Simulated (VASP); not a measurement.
# ScInTeSe (Amm2) in VASP: single point with PBE

Aim: the single point of ScInTeSe with PBE.

Program: VASP 6.6.1. These are calculated values, not measurements. Logs are shortened: lines on timing, memory, paths and dates and some standing lists are left out, and cuts for length are marked.

## Step 1: The cell of the first run

Symmetry: Amm2, No. 38, orthorhombic system. Conventional cell: a = 3.754 Å, b = 4.039 Å, c = 14.813 Å, α = 90.00°, β = 90.00°, γ = 90.00°. Within 3.5 Å of Sc (site symmetry mm2) lie 2 Se at 2.68 Å and 4 Te at 3.01 Å. Within 4.2 Å of In (site symmetry mm2) lie 4 Se at 3.22 Å and 4 In at 3.75 to 4.04 Å and 4 Te at 3.80 Å and 3 Sc at 3.83 to 4.11 Å. Within 4.1 Å of Te (site symmetry mm2) lie 4 Sc at 3.01 Å and 2 Se at 3.72 Å and 4 Te at 3.75 to 4.04 Å and 4 In at 3.80 Å. Within 3.5 Å of Se (site symmetry mm2) lie 2 Sc at 2.68 Å and 4 In at 3.22 Å.

The cell was generated, and may not be a known phase.

## Step 2: Single point, PBE

Contents of INCAR:

```
SYSTEM = ScInTeSe
PREC = Accurate
ENCUT = 520
EDIFF = 1E-6
ISMEAR = 0
SIGMA = 0.15
LREAL = .FALSE.
LASPH = .TRUE.
NELM = 60
ALGO = Normal
ISIF = 2
LWAVE = .FALSE.
LCHARG = .TRUE.
GGA = PE
LELF = .TRUE.
LVHAR = .TRUE.
NBANDS = 26
```

Contents of KPOINTS:

```
Automatic mesh
0
G
  3 4 4
  0 0 0
```

Contents of POSCAR:

```
ScInTeSe
1.0
    3.7542506880      0.0000000000      0.0000000000
    0.0000000000      2.0193311649      7.4067308815
    0.0000000000     -2.0193311649      7.4067308815
Sc In Te Se
1 1 1 1
Direct
    0.0000000000      0.5723300778      0.5723300778
    0.0000000000      0.8309306700      0.8309306700
    0.5000000000      0.1539802125      0.1539802125
    0.5000000000      0.4427580897      0.4427580897
```

Potentials or basis: VASP PAW PBE potentials, release 64 (Sc_sv, In_d, Te, Se).

Run with:

```console
> cat potpaw_PBE.64/Sc_sv/POTCAR potpaw_PBE.64/In_d/POTCAR potpaw_PBE.64/Te/POTCAR potpaw_PBE.64/Se/POTCAR > POTCAR
> mpirun -np 1 vasp_std > vasp.out
```

OUTCAR:

```text
SYSTEM = ScInTeSe
   PREC = Accurate
   ENCUT = 520
   EDIFF = 1E-6
   ISMEAR = 0
   LREAL = .FALSE.
   LASPH = .TRUE.
   NELM = 60
   ISIF = 2
   GGA = PE

 ion  position               nearest neighbor table
   1  0.000  0.572  0.572-   4 2.68   4 2.68   3 3.01   3 3.01   3 3.01   3 3.01
   2  0.000  0.831  0.831-   4 3.22   4 3.22   4 3.22   4 3.22   3 3.80   3 3.80   3 3.80   3 3.80

   3  0.500  0.154  0.154-   1 3.01   1 3.01   1 3.01   1 3.01   2 3.80   2 3.80   2 3.80   2 3.80

   4  0.500  0.443  0.443-   1 2.68   1 2.68   2 3.22   2 3.22   2 3.22   2 3.22

  LATTYP: Found a base centered orthorhombic cell.
 ALAT       =     4.0386623298
 B/A-ratio  =     3.6679129259
 C/A-ratio  =     0.9295777615

  Lattice vectors:

 A1 = (   0.0000000000,   2.0193311649,  -7.4067308815)
 A2 = (   0.0000000000,   2.0193311649,   7.4067308815)
 A3 = (   3.7542506880,   0.0000000000,   0.0000000000)

Analysis of symmetry for initial positions (statically):
=====================================================================
 Subroutine PRICEL returns:
 Original cell was already a primitive cell.

 Routine SETGRP: Setting up the symmetry group for a
 base centered orthorhombic supercell.

 Subroutine GETGRP returns: Found  4 space group operations
 (whereof  4 operations were pure point group operations)
 out of a pool of  8 trial point group operations.

The static configuration has the point symmetry C_2v.

Analysis of symmetry for dynamics (positions and initial velocities):
=====================================================================
 Subroutine PRICEL returns:
 Original cell was already a primitive cell.

 Routine SETGRP: Setting up the symmetry group for a
 base centered orthorhombic supercell.

 Subroutine GETGRP returns: Found  4 space group operations
 (whereof  4 operations were pure point group operations)
 out of a pool of  8 trial point group operations.

The dynamic configuration has the point symmetry C_2v.

 Subroutine INISYM returns: Found  4 space group operations
 (whereof  4 operations are pure point group operations),
 and found     1 'primitive' translations

----------------------------------------------------------------------------------------

                                     Primitive cell

  volume of cell :     112.3020

  direct lattice vectors                    reciprocal lattice vectors
     3.754250688  0.000000000  0.000000000     0.266364738  0.000000000  0.000000000
     0.000000000  2.019331165  7.406730881     0.000000000  0.247606737  0.067506165
     0.000000000 -2.019331165  7.406730881     0.000000000 -0.247606737  0.067506165

  length of vectors
     3.754250688  7.677067194  7.677067194     0.266364738  0.256644070  0.256644070

  position of ions in fractional coordinates (direct lattice)
     0.000000000  0.572330078  0.572330078
     0.000000000  0.830930670  0.830930670
     0.500000000  0.153980213  0.153980213
     0.500000000  0.442758090  0.442758090

  ion indices of the primitive-cell ions
   primitive index   ion index
                 1           1
                 2           2
                 3           3
                 4           4

----------------------------------------------------------------------------------------

 KPOINTS: Automatic mesh

Automatic generation of k-mesh.
 Grid dimensions read from file:
 generate k-points for:    3    4    4

 Generating k-lattice:

  Cartesian coordinates                     Fractional coordinates (reciprocal lattice)
     0.088788246  0.000000000  0.000000000     0.333333333  0.000000000  0.000000000
     0.000000000  0.061901684  0.016876541     0.000000000  0.250000000  0.000000000
     0.000000000 -0.061901684  0.016876541     0.000000000  0.000000000  0.250000000

  Length of vectors
     0.088788246  0.064161017  0.064161017

  Shift w.r.t. Gamma in fractional coordinates (k-lattice)
     0.000000000  0.000000000  0.000000000

 Subroutine IBZKPT returns following result:
 ===========================================

 Found     14 irreducible k-points:

 Following reciprocal coordinates:
            Coordinates               Weight
  0.000000  0.000000  0.000000      1.000000
  0.333333  0.000000  0.000000      2.000000
  0.000000  0.250000  0.000000      4.000000
  0.333333  0.250000  0.000000      8.000000
  0.000000  0.500000  0.000000      2.000000
  0.333333  0.500000  0.000000      4.000000
  0.000000  0.250000  0.250000      2.000000
  0.333333  0.250000  0.250000      4.000000
  0.000000  0.500000  0.250000      4.000000
  0.333333  0.500000  0.250000      8.000000
  0.000000 -0.250000  0.250000      2.000000
  0.333333 -0.250000  0.250000      4.000000
  0.000000  0.500000  0.500000      1.000000
  0.333333  0.500000  0.500000      2.000000
   k-points           NKPTS =     14   k-points in BZ     NKDIM =     14   number of bands    NBANDS=     26
   number of dos      NEDOS =    301   number of ions     NIONS =      4
   total plane-waves  NPLWV = 100800
   dimension x,y,z NGX =    28 NGY =   60 NGZ =   60
   dimension x,y,z NGXF=    56 NGYF=  120 NGZF=  120
   ions per type =               1   1   1   1
   NGX,Y,Z   is equivalent  to a cutoff of  12.40, 12.99, 12.99 a.u.
   NGXF,Y,Z  is equivalent  to a cutoff of  24.80, 25.99, 25.99 a.u.
 SYSTEM =  ScInTeSe
   PREC   = accura    normal or accurate (medium, high low for compatibility)
   ISTART =      0    job   : 0-new  1-cont  2-samecut
   ICHARG =      2    charge: 1-file 2-atom 10-const
   ISPIN  =      1    spin polarized calculation?
   LNONCOLLINEAR =      F non collinear calculations
   LSORBIT =      F    spin-orbit coupling
   LASPH  =      T    aspherical Exc in radial PAW
   ENCUT  =  520.0 eV  38.22 Ry    6.18 a.u.   6.98 14.27 14.27*2*pi/ulx,y,z
   NELM   =     60;   NELMIN=  2; NELMDL= -5     # of ELM steps
   EDIFF  = 0.1E-05   stopping-criterion for ELM
   LREAL  =      F    real-space projection
   EDIFFG = 0.1E-04   stopping-criterion for IOM
   NSW    =      0    number of steps for IOM
   IBRION =     -1    ionic relax: 0-MD 1-quasi-New 2-CG
   NFREE  =      0    steps in history (QN), initial steepest desc. (CG)
   ISIF   =      2    stress and relaxation
   ISYM   =      2    0-nonsym 1-usesym 2-fastsym
   POTIM  = 0.5000    time-step for ionic-motion
   TEBEG  =    0.0;   TEEND  =   0.0 temperature during run
   PSTRESS=    0.0 pullay stress
   NELECT =      36.0000    total number of electrons
   NUPDOWN=      -1.0000    fix difference up-down
   EMIN   =  10.00;   EMAX   =-10.00  energy-range for DOS
   EFERMI =   0.00;   METHOD = LEGACY
   ISMEAR =     0;   SIGMA  =   0.15  broadening in eV -4-tet -1-fermi 0-gaus
   EFERMI_NEDOS =   21; number of points for ismear=-14 and -15
   IALGO  =     38    algorithm
   IMIX   =      4    mixing-type and parameters
     AMIX     =   0.40;   BMIX     =  1.00
     AMIX_MAG =   1.60;   BMIX_MAG =  1.00
  volume/ion in A,a.u.               =      28.08       189.46
  Fermi-wavevector in a.u.,A,eV,Ry     =   1.120417  2.117282 17.079874  1.255335
  Thomas-Fermi vector in A             =   2.257064
   LORBIT       =      0    0 simple, 1 ext, 2 COOP (PROOUT), +10 PAW based schemes
   GGA     = PE    functional components
   LHFCALC =     F    Hartree Fock is set to
   AEXX    =    0.0000 exact exchange contribution
   IVDW    =     0    specifies the selected vdW correction
   LEPSILON=     F    determine dielectric tensor
   LRPA    =     F    only Hartree local field effects (RPA)
 non-spin polarized calculation
 Gauss-broadening in eV      SIGMA  =   0.15
  energy-cutoff  :      520.00
  volume of cell :      112.30
 maximum number of plane-waves:      3062
 NGX is ok and might be reduce to    28
   NGX = 13   NGY = 29   NGZ = 29

 number of electron      36.0000005 magnetization

 Free energy of the ion-electron system (eV)
  ---------------------------------------------------
  ext. energy  EPLUGINS =         0.00000000
  ---------------------------------------------------
  free energy    TOTEN  =       -18.89289961 eV

  energy without entropy =      -18.89285422  energy(sigma->0) =      -18.89287692

 E-fermi :   4.9394     XC(G=0):  -9.4106

 val. band max:        4.5734343246   @ k =   0.0000   0.2500   0.0000
 cond. band min:       5.2571221466   @ k =   0.0000   0.5000   0.5000
 fundamental gap:      0.6836878220
 Fermi energy:         4.9393808291

 k-point     1 :       0.0000    0.0000    0.0000
  band No.  band energies     occupation
      1     -45.1146      2.00000
      2     -23.7971      2.00000
      3     -23.7599      2.00000
      4     -23.6308      2.00000
      5      -9.3540      2.00000
      6      -9.3147      2.00000
[... 18 lines left out ...]
     25      10.0439      0.00000
     26      10.2082      0.00000

 k-point     2 :       0.3333    0.0000    0.0000
  band No.  band energies     occupation
      1     -45.1119      2.00000
      2     -23.7894      2.00000
      3     -23.7552      2.00000
      4     -23.6792      2.00000
      5      -9.3238      2.00000
      6      -9.3107      2.00000
[... 18 lines left out ...]
     25       9.4584      0.00000
     26       9.7956      0.00000

 k-point     3 :       0.0000    0.2500    0.0000
  band No.  band energies     occupation
      1     -45.1140      2.00000
      2     -23.7958      2.00000
      3     -23.7733      2.00000
      4     -23.6294      2.00000
      5      -9.3455      2.00000
      6      -9.3161      2.00000
[... 282 lines left out ...]
 k-point    13 :       0.0000    0.5000    0.5000
  band No.  band energies     occupation
      1     -45.1146      2.00000
      2     -23.7972      2.00000
      3     -23.7599      2.00000
      4     -23.6308      2.00000
      5      -9.3538      2.00000
      6      -9.3149      2.00000
[... 18 lines left out ...]
     25       9.4458      0.00000
     26       9.5495      0.00000

 k-point    14 :       0.3333    0.5000    0.5000
  band No.  band energies     occupation
      1     -45.1119      2.00000
      2     -23.7894      2.00000
      3     -23.7551      2.00000
      4     -23.6792      2.00000
      5      -9.3251      2.00000
      6      -9.3106      2.00000
[... 18 lines left out ...]
     25       8.5126      0.00000
     26       9.8867      0.00000

------------------------ aborting loop because EDIFF is reached ----------------------------------------

  FORCE on cell =-STRESS in cart. coord.  units (eV):
  Direction    XX          YY          ZZ          XY          YZ          ZX
  --------------------------------------------------------------------------------------
  -------------------------------------------------------------------------------------
  Total        0.0390062     -0.0436047      0.2487693      0.0000000      0.0000000      0.0000000
  in kB        0.5564886     -0.6220947      3.5491141      0.0000000      0.0000000      0.0000000
  external PRESSURE =       1.1611694 kB  Pullay stress =       0.0000000 kB

 VOLUME and BASIS-vectors are now :
 -----------------------------------------------------------------------------
  energy-cutoff  :      520.00
  volume of cell :      112.30
      direct lattice vectors                 reciprocal lattice vectors
     3.754250688  0.000000000  0.000000000     0.266364738  0.000000000  0.000000000
     0.000000000  2.019331165  7.406730881     0.000000000  0.247606737  0.067506165
     0.000000000 -2.019331165  7.406730881     0.000000000 -0.247606737  0.067506165

 POSITION                                       TOTAL-FORCE (eV/Angst)
 -----------------------------------------------------------------------------------
      0.00000      0.00000      8.47819         0.000000      0.000000     -0.022540
      0.00000      0.00000     12.30896         0.000000      0.000000      0.008831
      1.87713      0.00000      2.28098         0.000000      0.000000      0.006700
      1.87713      0.00000      6.55878         0.000000      0.000000      0.007009
 -----------------------------------------------------------------------------------
    total drift:                               -0.000000      0.000000      0.000300

  FREE ENERGIE OF THE ION-ELECTRON SYSTEM (eV)
  ---------------------------------------------------
  free  energy   TOTEN  =       -18.8928996091 eV

  energy  without entropy=      -18.8928542241  energy(sigma->0) =      -18.89287692
```

Run time: 80 s. Hardware: 1 thread of Intel Xeon (Emerald Rapids), shared host; peak memory 0.33 GiB.

Results:

```
Free energy            : -18.8929 eV
Pressure               : 0.1 GPa
Largest force          : 0.023 eV/Å
Band gap on the k mesh : 0.68 eV
```

Forces on the atoms (eV/Å):
```
Sc   0.000  0.000 -0.023
In   0.000  0.000  0.009
Te   0.000  0.000  0.007
Se   0.000  0.000  0.007
```

Caveat: the k points lie up to 0.56 Å⁻¹ apart; spin-orbit coupling is left out, which moves the levels of the heavy elements. A k mesh can miss the band edges.
